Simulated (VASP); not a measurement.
# Pt (Fm-3m) in VASP: further runs

Pt is run at these levels: PBE; tasks: single point.

Program: VASP 6.6.1. These are calculated values, not measurements. Logs are shortened: lines on timing, memory, paths and dates and some standing lists are left out, and cuts for length are marked.

**1. The cell of the first run**

The structure is cubic, space group Fm-3m (No. 225). Conventional cell: a = 3.512 Å, b = 3.512 Å, c = 3.512 Å, α = 90.00°, β = 90.00°, γ = 90.00°. Pt (site symmetry m-3m) has 12 Pt at 2.48 Å within 3.3 Å.

**2. Single point, PBE**

File INCAR:

```
PREC = Accurate ; ENCUT = 500
EDIFF = 1E-6 ; ISMEAR = 0
SIGMA = 0.1 ; LREAL = F
LASPH = T ; NELM = 120
ALGO = Normal ; ISIF = 2
LWAVE = F ; LCHARG = F
GGA = PE ; NBANDS = 11
GGA_COMPAT = F
```

File KPOINTS:

```
Automatic mesh
0
Gamma
  8 8 8
```

File POSCAR:

```
Pt
1.0
    0.0000000000      1.7558040668      1.7558040668
    1.7558040668      0.0000000000      1.7558040668
    1.7558040668      1.7558040668      0.0000000000
Pt
1
Direct
    0.0000000000      0.0000000000      0.0000000000
```

Potentials or basis: VASP PAW PBE potentials, release 64 (Pt).

Command:

```console
$ cat potpaw_PBE.64/Pt/POTCAR > POTCAR
$ mpirun -np 1 vasp_std > vasp.out
```

OUTCAR:

```text
PREC = Accurate
   ENCUT = 500
   EDIFF = 1E-6
   ISMEAR = 0
   LREAL = F
   LASPH = T
   NELM = 120
   ISIF = 2
   GGA = PE

 ion  position               nearest neighbor table
   1  0.000  0.000  0.000-

  LATTYP: Found a face centered cubic cell.
 ALAT       =     3.5116081336

  Lattice vectors:

 A1 = (   0.0000000000,   1.7558040668,   1.7558040668)
 A2 = (   1.7558040668,   0.0000000000,   1.7558040668)
 A3 = (   1.7558040668,   1.7558040668,   0.0000000000)

Analysis of symmetry for initial positions (statically):
=====================================================================
 Subroutine PRICEL returns:
 Original cell was already a primitive cell.

 Routine SETGRP: Setting up the symmetry group for a
 face centered cubic supercell.

 Subroutine GETGRP returns: Found 48 space group operations
 (whereof 48 operations were pure point group operations)
 out of a pool of 48 trial point group operations.

The static configuration has the point symmetry O_h .

Analysis of symmetry for dynamics (positions and initial velocities):
=====================================================================
 Subroutine PRICEL returns:
 Original cell was already a primitive cell.

 Routine SETGRP: Setting up the symmetry group for a
 face centered cubic supercell.

 Subroutine GETGRP returns: Found 48 space group operations
 (whereof 48 operations were pure point group operations)
 out of a pool of 48 trial point group operations.

The dynamic configuration has the point symmetry O_h .

 Subroutine INISYM returns: Found 48 space group operations
 (whereof 48 operations are pure point group operations),
 and found     1 'primitive' translations

----------------------------------------------------------------------------------------

                                     Primitive cell

  volume of cell :      10.8258

  direct lattice vectors                    reciprocal lattice vectors
     0.000000000  1.755804067  1.755804067    -0.284769815  0.284769815  0.284769815
     1.755804067  0.000000000  1.755804067     0.284769815 -0.284769815  0.284769815
     1.755804067  1.755804067  0.000000000     0.284769815  0.284769815 -0.284769815

  length of vectors
     2.483081924  2.483081924  2.483081924     0.493235789  0.493235789  0.493235789

  position of ions in fractional coordinates (direct lattice)
     0.000000000  0.000000000  0.000000000

  ion indices of the primitive-cell ions
   primitive index   ion index
                 1           1

----------------------------------------------------------------------------------------

 KPOINTS: Automatic mesh

Automatic generation of k-mesh.
 Grid dimensions read from file:
 generate k-points for:    8    8    8

 Generating k-lattice:

  Cartesian coordinates                     Fractional coordinates (reciprocal lattice)
    -0.035596227  0.035596227  0.035596227     0.125000000  0.000000000  0.000000000
     0.035596227 -0.035596227  0.035596227     0.000000000  0.125000000  0.000000000
     0.035596227  0.035596227 -0.035596227     0.000000000  0.000000000  0.125000000

  Length of vectors
     0.061654474  0.061654474  0.061654474

  Shift w.r.t. Gamma in fractional coordinates (k-lattice)
     0.000000000  0.000000000  0.000000000

 Subroutine IBZKPT returns following result:
 ===========================================

 Found     29 irreducible k-points:

 Following reciprocal coordinates:
            Coordinates               Weight
  0.000000  0.000000  0.000000      1.000000
  0.125000  0.000000  0.000000      8.000000
  0.250000  0.000000  0.000000      8.000000
  0.375000  0.000000  0.000000      8.000000
  0.500000  0.000000  0.000000      4.000000
  0.125000  0.125000  0.000000      6.000000
[... 16 lines left out ...]
  0.500000  0.250000  0.125000     48.000000
 -0.375000  0.250000  0.125000     24.000000
 [... further k-points ...]
   k-points           NKPTS =     29   k-points in BZ     NKDIM =     29   number of bands    NBANDS=     11
   number of dos      NEDOS =    301   number of ions     NIONS =      1
   total plane-waves  NPLWV =   5832
   dimension x,y,z NGX =    18 NGY =   18 NGZ =   18
   dimension x,y,z NGXF=    36 NGYF=   36 NGZF=   36
   ions per type =               1
   NGX,Y,Z   is equivalent  to a cutoff of  12.05, 12.05, 12.05 a.u.
   NGXF,Y,Z  is equivalent  to a cutoff of  24.10, 24.10, 24.10 a.u.
 SYSTEM =  unknown system
   PREC   = accura    normal or accurate (medium, high low for compatibility)
   ISTART =      0    job   : 0-new  1-cont  2-samecut
   ICHARG =      2    charge: 1-file 2-atom 10-const
   ISPIN  =      1    spin polarized calculation?
   LNONCOLLINEAR =      F non collinear calculations
   LSORBIT =      F    spin-orbit coupling
   LASPH  =      T    aspherical Exc in radial PAW
   ENCUT  =  500.0 eV  36.75 Ry    6.06 a.u.   4.53  4.53  4.53*2*pi/ulx,y,z
   NELM   =    120;   NELMIN=  2; NELMDL= -5     # of ELM steps
   EDIFF  = 0.1E-05   stopping-criterion for ELM
   LREAL  =      F    real-space projection
   EDIFFG = 0.1E-04   stopping-criterion for IOM
   NSW    =      0    number of steps for IOM
   IBRION =     -1    ionic relax: 0-MD 1-quasi-New 2-CG
   NFREE  =      0    steps in history (QN), initial steepest desc. (CG)
   ISIF   =      2    stress and relaxation
   ISYM   =      2    0-nonsym 1-usesym 2-fastsym
   POTIM  = 0.5000    time-step for ionic-motion
   TEBEG  =    0.0;   TEEND  =   0.0 temperature during run
   PSTRESS=    0.0 pullay stress
   NELECT =      10.0000    total number of electrons
   NUPDOWN=      -1.0000    fix difference up-down
   EMIN   =  10.00;   EMAX   =-10.00  energy-range for DOS
   EFERMI =   0.00;   METHOD = LEGACY
   ISMEAR =     0;   SIGMA  =   0.10  broadening in eV -4-tet -1-fermi 0-gaus
   EFERMI_NEDOS =   21; number of points for ismear=-14 and -15
   IALGO  =     38    algorithm
   IMIX   =      4    mixing-type and parameters
     AMIX     =   0.40;   BMIX     =  1.00
     AMIX_MAG =   1.60;   BMIX_MAG =  1.00
  volume/ion in A,a.u.               =      10.83        73.06
  Fermi-wavevector in a.u.,A,eV,Ry     =   1.594369  3.012920 34.586170  2.542012
  Thomas-Fermi vector in A             =   2.692454
   LORBIT       =      0    0 simple, 1 ext, 2 COOP (PROOUT), +10 PAW based schemes
   GGA     = PE    functional components
   LHFCALC =     F    Hartree Fock is set to
   AEXX    =    0.0000 exact exchange contribution
   IVDW    =     0    specifies the selected vdW correction
   LEPSILON=     F    determine dielectric tensor
   LRPA    =     F    only Hartree local field effects (RPA)
 non-spin polarized calculation
 Gauss-broadening in eV      SIGMA  =   0.10
  energy-cutoff  :      500.00
  volume of cell :       10.83
 maximum number of plane-waves:       290
   NGX =  9   NGY =  9   NGZ =  9

 number of electron      10.0000000 magnetization

 Free energy of the ion-electron system (eV)
  ---------------------------------------------------
  ext. energy  EPLUGINS =         0.00000000
  ---------------------------------------------------
  free energy    TOTEN  =        -3.62099517 eV

  energy without entropy =       -3.61622977  energy(sigma->0) =       -3.61861247

 E-fermi :  18.9118     XC(G=0): -15.5552

 val. band max:       18.8661946274   @ k =  -0.2500   0.1250   0.0000
 cond. band min:      18.9663384051   @ k =   0.3750   0.2500   0.1250
 fundamental gap:      0.1001437776
 Fermi energy:        18.9118179455

 k-point     1 :       0.0000    0.0000    0.0000
  band No.  band energies     occupation
      1       4.4528      2.00000
      2      12.4871      2.00000
      3      12.4871      2.00000
      4      12.4871      2.00000
      5      16.1680      2.00000
      6      16.1680      2.00000
      7      31.7970      0.00000
      8      38.8034      0.00000
      9      38.8034      0.00000
     10      38.8034      0.00000
     11      45.4955      0.00000

 k-point     2 :       0.1250    0.0000    0.0000
  band No.  band energies     occupation
      1       5.3109      2.00000
      2      12.0543      2.00000
      3      12.8381      2.00000
      4      12.8381      2.00000
      5      15.9419      2.00000
      6      15.9419      2.00000
      7      33.3058      0.00000
      8      36.2410      0.00000
      9      40.3569      0.00000
     10      40.3569      0.00000
     11      48.8394      0.00000

 k-point     3 :       0.2500    0.0000    0.0000
  band No.  band energies     occupation
      1       7.0314      2.00000
      2      12.0299      2.00000
      3      13.0640      2.00000
      4      13.0640      2.00000
      5      16.3556      2.00000
      6      16.3556      2.00000
      7      32.4937      0.00000
      8      36.5671      0.00000
      9      44.4876      0.00000
     10      44.4876      0.00000
     11      45.7383      0.00000

 k-point     4 :       0.3750    0.0000    0.0000
  band No.  band energies     occupation
      1       7.4485      2.00000
      2      12.5769      2.00000
      3      12.5769      2.00000
      4      14.7092      2.00000
      5      18.0585      2.00000
      6      18.0585      2.00000
      7      29.9297      0.00000
      8      33.7086      0.00000
      9      42.1183      0.00000
     10      42.1183      0.00000
     11      48.3365      0.00000
[... 239 lines left out ...]
 k-point    22 :       0.3750    0.2500    0.1250
  band No.  band energies     occupation
      1       8.7534      2.00000
      2      10.2907      2.00000
      3      12.3272      2.00000
      4      15.2040      2.00000
      5      15.3491      2.00000
      6      18.9663      0.44069
      7      34.4421      0.00000
      8      38.4834      0.00000
      9      38.9154      0.00000
     10      40.0189      0.00000
     11      47.7135      0.00000

 k-point    23 :       0.5000    0.2500    0.1250
  band No.  band energies     occupation
      1       9.2714      2.00000
      2      11.0444      2.00000
      3      11.7824      2.00000
      4      14.6841      2.00000
      5      17.5750      2.00000
      6      21.8850      0.00000
      7      30.6964      0.00000
      8      35.9954      0.00000
      9      36.9849      0.00000
     10      42.5624      0.00000
     11      45.9198      0.00000

 k-point    24 :      -0.3750    0.2500    0.1250
  band No.  band energies     occupation
      1       9.1966      2.00000
      2      10.6360      2.00000
      3      13.1743      2.00000
      4      14.2188      2.00000
      5      18.5896      1.99999
      6      24.5884      0.00000
      7      26.8750      0.00000
      8      35.3111      0.00000
      9      37.2515      0.00000
     10      40.1744      0.00000
     11      48.9523      0.00000

 [... further k-points ...]
[... 5 lines left out ...]
  --------------------------------------------------------------------------------------
  -------------------------------------------------------------------------------------
  Total       16.3063446     16.3063446     16.3063446     -0.0000000     -0.0000000      0.0000000
  in kB     2413.2874309   2413.2874309   2413.2874309     -0.0000000     -0.0000000      0.0000000
  external PRESSURE =    2413.2874309 kB  Pullay stress =       0.0000000 kB

 VOLUME and BASIS-vectors are now :
 -----------------------------------------------------------------------------
  energy-cutoff  :      500.00
  volume of cell :       10.83
      direct lattice vectors                 reciprocal lattice vectors
     0.000000000  1.755804067  1.755804067    -0.284769815  0.284769815  0.284769815
     1.755804067  0.000000000  1.755804067     0.284769815 -0.284769815  0.284769815
     1.755804067  1.755804067  0.000000000     0.284769815  0.284769815 -0.284769815

 POSITION                                       TOTAL-FORCE (eV/Angst)
 -----------------------------------------------------------------------------------
      0.00000      0.00000      0.00000         0.000000      0.000000     -0.000000
 -----------------------------------------------------------------------------------
    total drift:                                0.000000     -0.000000     -0.000000

  FREE ENERGIE OF THE ION-ELECTRON SYSTEM (eV)
  ---------------------------------------------------
  free  energy   TOTEN  =        -3.6209951699 eV

  energy  without entropy=       -3.6162297659  energy(sigma->0) =       -3.61861247
```

Run time: 5.9 s. Hardware: 1 thread of Intel Xeon (Emerald Rapids), shared host; peak memory 0.12 GiB.

What came out:

* Free energy: -3.6210 eV
* Pressure: 241.3 GPa
* Band gap on the k mesh: zero (bands 5 and 6 overlap by 3.97 eV)

Caveat: the k points lie up to 0.39 Å⁻¹ apart, too coarse for converged energies and pressures of a metal; spin-orbit coupling is left out, which moves the levels of the heavy elements.

**3. Single point, PBE**

File INCAR:

```
SYSTEM = Pt
PREC = Accurate
ENCUT = 500
EDIFF = 1E-6
ISMEAR = 0
SIGMA = 0.1
LREAL = .False.
LASPH = .True.
NELM = 120
ALGO = Normal
ISIF = 2
LWAVE = .False.
LCHARG = .False.
GGA = PE
NBANDS = 11
GGA_COMPAT = .False.
```

File KPOINTS:

```
regular mesh
0
Gamma
  20 20 20
  0 0 0
```

File POSCAR:

```
Pt
1.0
    0.0000000000      1.7559428330      1.7559428330
    1.7559428330      0.0000000000      1.7559428330
    1.7559428330      1.7559428330      0.0000000000
Pt
1
Direct
    0.0000000000      0.0000000000      0.0000000000
```

Potentials or basis: VASP PAW PBE potentials, release 64 (Pt).

Command:

```console
$ cat potpaw_PBE.64/Pt/POTCAR > POTCAR
$ mpirun -np 1 vasp_std > vasp.out
```

It took 23 s on 1 thread of Intel Xeon 8481C, shared host; peak memory 0.14 GiB.

Results (log left out):

```
Free energy            : -3.6235 eV
Pressure               : 241.5 GPa
Band gap on the k mesh : zero (bands 5 and 6 overlap by 4.01 eV)
```

Levels at points of the mesh, in eV from the Fermi level:
| k point | band 2 | band 3 | band 4 | band 5 | band 6 | band 7 | band 8 | band 9 |
| --- | --- | --- | --- | --- | --- | --- | --- | --- |
| (0.00, 0.00, 0.00) | -6.47 | -6.47 | -6.47 | -2.79 | -2.79 | 12.81 | 19.81 | 19.81 |
| (0.50, 0.00, 0.00) | -6.65 | -6.65 | -1.85 | 0.12 | 0.12 | 9.04 | 12.55 | 20.78 |
| (0.50, 0.50, 0.00) | -11.10 | 0.08 | 0.95 | 0.95 | 1.28 | 12.30 | 12.30 | 13.33 |

Caveat: the cell stands under pressure; spin-orbit coupling is left out, which moves the levels of the heavy elements.

The gap in the log of VASP goes by the Fermi energy; the results here count the filled bands.